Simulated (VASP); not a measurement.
Here is a VASP 6.6.1 calculation.

INCAR

```
  PREC = Accurate
  ENCUT = 500
  EDIFF = 1E-6
  ISMEAR = 0
  SIGMA = 0.05
  LREAL = F
  LASPH = T
  NELM = 120
  ALGO = Normal
  ISIF = 2
  LWAVE = F
  LCHARG = F
  GGA = PS
  NBANDS = 11
  GGA_COMPAT = F
```

KPOINTS

```
regular mesh
0
Gamma
  10 10 10
```

The input POSCAR:

```
BP
1.0
    0.0000000000      2.0943213465      2.2599777129
    2.2599777129      0.0000000000      2.2599777129
    2.2599777129      2.0943213465      0.0000000000
B P
1 1
Direct
    0.0000000000      0.0000000000      0.0000000000
    0.7500000000      0.7500000000      0.7500000000
```

Potentials or basis: VASP PAW PBE potentials, release 64 (B, P).

Run with:

```sh
$ cat potpaw_PBE.64/B/POTCAR potpaw_PBE.64/P/POTCAR > POTCAR
$ mpirun -np 1 vasp_std > vasp.out
```

Predict the pressure.

14.8 GPa.

Predict the band gap on the k mesh.

zero (bands 4 and 5 overlap by 0.14 eV).

Stress tensor (GPa, compression positive):
```
 8.59  0.00  0.00
 0.00 27.16  0.00
 0.00  0.00  8.59
```

Caveat: the cell differs from its parent crystal (engineering shear strain xz +0.0000, normal strain along z -0.0733); the stress differs along the axes, from 9 to 27 GPa; semilocal functionals underestimate gaps, and a narrow one can read as zero; the PAW data sets were made with another functional, which shifts forces and pressure a little.

Timing: the PBEsol single point behind this (2 atoms in its input) took 23 s of wall time on one MPI rank of Intel Xeon 8259CL. The host was shared with other jobs, which can slow a run.
